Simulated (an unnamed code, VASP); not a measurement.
**Two plane-wave programs on Ge**

```xyz
2
Lattice="-2.5745 2.5745 1.3974 2.5745 -2.5745 1.3974 2.5745 2.5745 -1.3974" Properties=species:S:1:pos:R:3 pbc="T T T"
Ge    2.5745    0.0000    0.6987
Ge    0.0000    0.0000    1.3974
```

Alike in both runs: task relaxation of cell and atoms; functional BLYP; dispersion D3(BJ); k mesh 13 × 13 × 13; no spin polarisation.

|  | VASP | unnamed code |
| --- | --- | --- |
| version | VASP 6.6.1 | unnamed code |
| potentials or method | VASP PAW PBE potentials, release 64 (Ge_d), cutoff 600 eV | plane waves, PAW |
| occupations | fermi-dirac, width 0.1 eV | fermi-dirac |
| valence electrons in the cell | 28 | 28 |

|  | VASP | unnamed code | unnamed code less VASP |
| --- | --- | --- | --- |
| relaxed volume (Å³/atom) | 19.23 | 19.18 | -0.047 |
| relaxed length of the cell vector where the two differ most in proportion (Å) | 3.933 | 3.930 | -0.0036 |

VASP's potentials were made for PBE, not for BLYP.
